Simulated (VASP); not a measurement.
# HfN (Fm-3m) in VASP: elastic constants with LDA

Aim: the elastic constants of HfN with LDA.

Program: VASP 6.6.1. These are calculated values, not measurements. Logs are shortened: lines on timing, memory, paths and dates and some standing lists are left out, and cuts for length are marked.

## Step 1: The cell of the first run

The structure is cubic, space group Fm-3m (No. 225). Conventional cell: a = 4.468 Å, b = 4.468 Å, c = 4.468 Å, α = 90.00°, β = 90.00°, γ = 90.00°. Hf (site symmetry m-3m) has 6 N at 2.23 Å within 3.0 Å. Within 3.0 Å of N (site symmetry m-3m) lie 6 Hf at 2.23 Å.

## Step 2: Elastic constants, LDA

INCAR reads:

```
SYSTEM = HfN
PREC = Accurate
ENCUT = 600
EDIFF = 1E-8
ISMEAR = 0
SIGMA = 0.2
LREAL = .FALSE.
LASPH = .TRUE.
NELM = 100
ALGO = Normal
ISIF = 3
LWAVE = .FALSE.
LCHARG = .FALSE.
NBANDS = 14
IBRION = 6
NFREE = 2
POTIM = 0.015
NSW = 1
```

KPOINTS reads:

```
regular mesh
0
G
  16 16 16
  0 0 0
```

POSCAR reads:

```
HfN
1.0
    0.0000000000      2.2340743729      2.2340743729
    2.2340743729      0.0000000000      2.2340743729
    2.2340743729      2.2340743729      0.0000000000
Hf N
1 1
Direct
    0.0000000000      0.0000000000      0.0000000000
    0.5000000000      0.5000000000      0.5000000000
```

Potentials or basis: VASP PAW LDA potentials, release 64 (Hf_pv, N).

Started as:

```bash
$ cat potpaw_LDA.64/Hf_pv/POTCAR potpaw_LDA.64/N/POTCAR > POTCAR
$ mpirun -np 1 vasp_std > vasp.out
```

OUTCAR:

```text
SYSTEM = HfN
   PREC = Accurate
   ENCUT = 600
   EDIFF = 1E-8
   ISMEAR = 0
   LREAL = .FALSE.
   LASPH = .TRUE.
   NELM = 100
   ISIF = 3
   IBRION = 6
   NFREE = 2
   POTIM = 0.015
   NSW = 1

 ion  position               nearest neighbor table
   1  0.000  0.000  0.000-   2 2.23   2 2.23   2 2.23   2 2.23   2 2.23   2 2.23
   2  0.500  0.500  0.500-   1 2.23   1 2.23   1 2.23   1 2.23   1 2.23   1 2.23

  LATTYP: Found a face centered cubic cell.
 ALAT       =     4.4681487458

  Lattice vectors:

 A1 = (   0.0000000000,   2.2340743729,   2.2340743729)
 A2 = (   2.2340743729,   0.0000000000,   2.2340743729)
 A3 = (   2.2340743729,   2.2340743729,   0.0000000000)

Analysis of symmetry for initial positions (statically):
=====================================================================
 Subroutine PRICEL returns:
 Original cell was already a primitive cell.

 Routine SETGRP: Setting up the symmetry group for a
 face centered cubic supercell.

 Subroutine GETGRP returns: Found 48 space group operations
 (whereof 48 operations were pure point group operations)
 out of a pool of 48 trial point group operations.

The static configuration has the point symmetry O_h .

Analysis of symmetry for dynamics (positions and initial velocities):
=====================================================================
 Subroutine PRICEL returns:
 Original cell was already a primitive cell.

 Routine SETGRP: Setting up the symmetry group for a
 face centered cubic supercell.

 Subroutine GETGRP returns: Found 48 space group operations
 (whereof 48 operations were pure point group operations)
 out of a pool of 48 trial point group operations.

The dynamic configuration has the point symmetry O_h .

 Subroutine INISYM returns: Found 48 space group operations
 (whereof 48 operations are pure point group operations),
 and found     1 'primitive' translations

----------------------------------------------------------------------------------------

                                     Primitive cell

  volume of cell :      22.3009

  direct lattice vectors                    reciprocal lattice vectors
     0.000000000  2.234074373  2.234074373    -0.223806336  0.223806336  0.223806336
     2.234074373  0.000000000  2.234074373     0.223806336 -0.223806336  0.223806336
     2.234074373  2.234074373  0.000000000     0.223806336  0.223806336 -0.223806336

  length of vectors
     3.159458278  3.159458278  3.159458278     0.387643945  0.387643945  0.387643945

  position of ions in fractional coordinates (direct lattice)
     0.000000000  0.000000000  0.000000000
     0.500000000  0.500000000  0.500000000

  ion indices of the primitive-cell ions
   primitive index   ion index
                 1           1
                 2           2

----------------------------------------------------------------------------------------

 KPOINTS: regular mesh

Automatic generation of k-mesh.
 Grid dimensions read from file:
 generate k-points for:   16   16   16

 Generating k-lattice:

  Cartesian coordinates                     Fractional coordinates (reciprocal lattice)
    -0.013987896  0.013987896  0.013987896     0.062500000  0.000000000  0.000000000
     0.013987896 -0.013987896  0.013987896     0.000000000  0.062500000  0.000000000
     0.013987896  0.013987896 -0.013987896     0.000000000  0.000000000  0.062500000

  Length of vectors
     0.024227747  0.024227747  0.024227747
[... 111 lines left out ...]
  -------------------------------------------------------------------------------------
  Total       -0.1771313     -0.1771313     -0.1771313     -0.0000000     -0.0000000     -0.0000000
  in kB      -12.7257375    -12.7257375    -12.7257375     -0.0000000     -0.0000000     -0.0000000
  external PRESSURE =     -12.7257375 kB  Pullay stress =       0.0000000 kB
[... 89 lines left out ...]
  FREE ENERGIE OF THE ION-ELECTRON SYSTEM (eV)
  ---------------------------------------------------
  free  energy   TOTEN  =       -23.8683850135 eV

  energy  without entropy=      -23.8573805740  energy(sigma->0) =      -23.86288279

[... ionic steps 4 to 14 ...]

--------------------------------------- Ionic step       15  -------------------------------------------

 number of electron      15.0000001 magnetization

------------------------ aborting loop because EDIFF is reached ----------------------------------------
[... 67 lines left out ...]
--------------------------------------- Ionic step       17  -------------------------------------------

 number of electron      15.0000001 magnetization

 Free energy of the ion-electron system (eV)
  ---------------------------------------------------
  ext. energy  EPLUGINS =         0.00000000
  ---------------------------------------------------
  free energy    TOTEN  =       -23.87558196 eV

  energy without entropy =      -23.86447095  energy(sigma->0) =      -23.87002646

 E-fermi :   8.5003     XC(G=0): -13.1520

 val. band max:        8.4877698758   @ k =   0.0000  -0.1250   0.0625
 cond. band min:       8.5038943611   @ k =   0.3750   0.1250   0.0000
 fundamental gap:      0.0161244852
 Fermi energy:         8.5002904967

 k-point     1 :       0.0000    0.0000    0.0000
  band No.  band energies     occupation
      1     -22.3063      2.00000
      2     -22.3059      2.00000
      3     -22.3059      2.00000
      4      -8.9290      2.00000
      5       5.5079      2.00000
      6       5.5079      2.00000
      7       5.5085      2.00000
      8       8.0890      1.99636
      9       8.0936      1.99597
     10       8.0936      1.99597
     11      10.4895      0.00000
     12      10.4947      0.00000
     13      10.8158      0.00000
     14      18.2277      0.00000
[... 377 lines left out ...]
      1     -22.4186      2.00000
      2     -22.3338      2.00000
      3     -22.3080      2.00000
      4      -8.6693      2.00000
      5       4.4686      2.00000
      6       4.7990      2.00000
      7       5.1332      2.00000
      8       8.2445      1.92952
      9       8.3085      1.82502
     10       8.7425      0.08672
     11      10.7436      0.00000
     12      11.5947      0.00000
     13      11.7010      0.00000
     14      19.0534      0.00000

 [... further k-points ...]

------------------------ aborting loop because EDIFF is reached ----------------------------------------

  FORCE on cell =-STRESS in cart. coord.  units (eV):
  Direction    XX          YY          ZZ          XY          YZ          ZX
  --------------------------------------------------------------------------------------
  -------------------------------------------------------------------------------------
  Total       -0.1630640     -0.1769693     -0.1769693     -0.0000000      0.0000000     -0.0000000
  in kB      -11.7150941    -12.7140969    -12.7140969     -0.0000000      0.0000000     -0.0000000
  external PRESSURE =     -12.3810960 kB  Pullay stress =       0.0000000 kB
[... 17 lines left out ...]
  FREE ENERGIE OF THE ION-ELECTRON SYSTEM (eV)
  ---------------------------------------------------
  free  energy   TOTEN  =       -23.8755819632 eV

  energy  without entropy=      -23.8644709510  energy(sigma->0) =      -23.87002646

 INTERNAL STRAIN TENSORS FROM STRAINED CELLS
 ============================================

 INTERNAL STRAIN TENSOR FOR ION    1 for displacements in x,y,z  (eV/Angst):
          X           Y           Z          XY          YZ          ZX
  --------------------------------------------------------------------------------
  x     0.00000    -0.00000     0.00000     0.00000     0.00000    -0.00000
  y    -0.00000    -0.00000     0.00000    -0.00000    -0.00000     0.00000
  z     0.00000     0.00000     0.00000    -0.00000     0.00000     0.00000

 INTERNAL STRAIN TENSORS FROM DISPLACED ATOMS
 ============================================

 INTERNAL STRAIN TENSOR FOR ION    1 for displacements in x,y,z  (eV/Angst):
          X           Y           Z          XY          YZ          ZX
  --------------------------------------------------------------------------------
  x     0.00000     0.00000     0.00000     0.00000     0.00000     0.00000
  y     0.00000     0.00000     0.00000     0.00000     0.00000     0.00000
  z     0.00000     0.00000     0.00000     0.00000     0.00000     0.00000

 INTERNAL STRAIN TENSOR FOR ION    2 for displacements in x,y,z  (eV/Angst):
          X           Y           Z          XY          YZ          ZX
  --------------------------------------------------------------------------------
  x     0.00000     0.00000     0.00000     0.00000     0.00000     0.00000
  y     0.00000     0.00000     0.00000     0.00000     0.00000     0.00000
  z     0.00000     0.00000     0.00000     0.00000     0.00000     0.00000

 Eigenvectors and eigenvalues of the dynamical matrix
 ----------------------------------------------------

   1 f  =   15.529895 THz    97.577208 2PiTHz  518.021535 cm-1    64.226456 meV
             X         Y         Z           dx          dy          dz
      0.000000  0.000000  0.000000     0.000000    0.269666    0.000000
      2.234074  2.234074  2.234074     0.000000   -0.962954    0.000000
[... 21 lines left out ...]
   6 f/i=    0.000478 THz     0.003003 2PiTHz    0.015941 cm-1     0.001976 meV
             X         Y         Z           dx          dy          dz
      0.000000  0.000000  0.000000     0.000000    0.000000    0.962954
      2.234074  2.234074  2.234074     0.000000    0.000000    0.269666

--------------------------------------------------------------------------------------------------------

 ELASTIC MODULI CONTR FROM IONIC RELAXATION (kBar)
 Direction    XX          YY          ZZ          XY          YZ          ZX
 --------------------------------------------------------------------------------
 XX           0.0000      0.0000      0.0000      0.0000      0.0000      0.0000
 YY           0.0000      0.0000      0.0000      0.0000      0.0000      0.0000
 ZZ           0.0000      0.0000      0.0000      0.0000      0.0000      0.0000
 XY           0.0000      0.0000      0.0000      0.0000      0.0000      0.0000
 YZ           0.0000      0.0000      0.0000      0.0000      0.0000      0.0000
 ZX           0.0000      0.0000      0.0000      0.0000      0.0000      0.0000
 --------------------------------------------------------------------------------

 TOTAL ELASTIC MODULI (kBar)
 Direction    XX          YY          ZZ          XY          YZ          ZX
 --------------------------------------------------------------------------------
 XX        6835.3032   1147.0794   1147.0794      0.0000     -0.0000      0.0000
 YY        1147.0794   6835.3032   1147.0794      0.0000     -0.0000      0.0000
 ZZ        1147.0794   1147.0794   6835.3032     -0.0000     -0.0000     -0.0000
 XY           0.0000      0.0000     -0.0000   1317.8705      0.0000      0.0000
 YZ          -0.0000     -0.0000     -0.0000      0.0000   1317.8705      0.0000
 ZX           0.0000      0.0000     -0.0000      0.0000      0.0000   1317.8705
 --------------------------------------------------------------------------------
```

Wall time 20 min (1 thread of Intel Xeon 6975P-C (Granite Rapids), shared host); peak memory 0.76 GiB.

What came out:

```yaml
Elastic_constants_C11_C12_C44: 682, 113, 132 GPa
Voigt_bulk_modulus: 303 GPa
Highest_phonon_frequency_at_Γ: 518 cm⁻¹
```

Phonon frequencies in cm⁻¹ (negative: imaginary):
| q point | frequencies |
| --- | --- |
| (0.000, 0.000, 0.000) | 0 0 0 518 518 518 |

Elastic tensor in Voigt notation (GPa, in the Cartesian axes of the cell as first typed):
```
682 113 113   0   0   0
113 682 113   0   0   0
113 113 682   0   0   0
  0   0   0 132   0   0
  0   0   0   0 132   0
  0   0   0   0   0 132
```

Clamped-ion elastic tensor (GPa):
```
682 113 113   0   0   0
113 682 113   0   0   0
113 113 682   0   0   0
  0   0   0 132   0   0
  0   0   0   0 132   0
  0   0   0   0   0 132
```

Note on the elastic constants: the cell is under a tension of 1.3 GPa (a pressure of −1.3 GPa), the mean of the first three numbers on OUTCAR's first "in kB" line. By convention, VASP's IBRION = 6 tables give the curvature of the energy in logarithmic strain, while the moduli and stability follow from the slopes of stress against strain. In a stressed cell the two differ by the pressure in the nine constants of the upper-left block (C11, C12, …, C33). So 1.3 GPa was taken from those nine, and the others, such as C44, are unchanged. That makes C11 682 GPa in place of 684, and the Voigt bulk modulus 303 GPa in place of 304. The table in the OUTCAR excerpt is as VASP printed it.

Caveat: the cell is under stress, which shifts elastic constants; spin-orbit coupling is left out, which moves the levels of the heavy elements.
